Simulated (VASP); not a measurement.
Runs of VASP 6.6.1 on N. The structure is that of space group Fd-3m (No. 227), or close to it. The cells are those of the table. 

```tsv
task	cell	gap on the mesh (eV)	pressure (GPa)
electric field gradients	a = 2.934 Å, angles 60.0°, 2 atoms	none	4.1
electric field gradients	a = 2.959 Å, angles 60.0°, 2 atoms	none	(a)
single point	a = 2.934 Å, angles 60.0°, 2 atoms	none	4.1
electric field gradients	a = 2.983 Å, angles 60.0°, 2 atoms	none	-3.7
electric field gradients	a = 2.908 Å, angles 60.0°, 2 atoms	none	8.7
```

Alike in all rows: level PBE; potentials or basis VASP PAW PBE potentials, release 64 (N); no spin polarisation; k mesh 13 × 13 × 13; cutoff (eV) 520; smearing fermi-dirac 0.08 eV.

Estimate the missing entries.

(a) 0.0.

Caveats: the cell stands under pressure (at least some runs); the cell stands under tension (at least some runs).

A gap of «none» marks levels without a gap at the run's occupations.

Cost: 5 timed runs behind this (inputs of 2 atoms) took 13 to 24 s of wall time each (median 20 s), on one MPI rank of Intel Xeon Platinum 8375C (Ice Lake). For example: PBE single point, 13 s. Launch command: `mpirun -np 1 vasp_std > vasp.out`. The hosts were shared with other jobs.
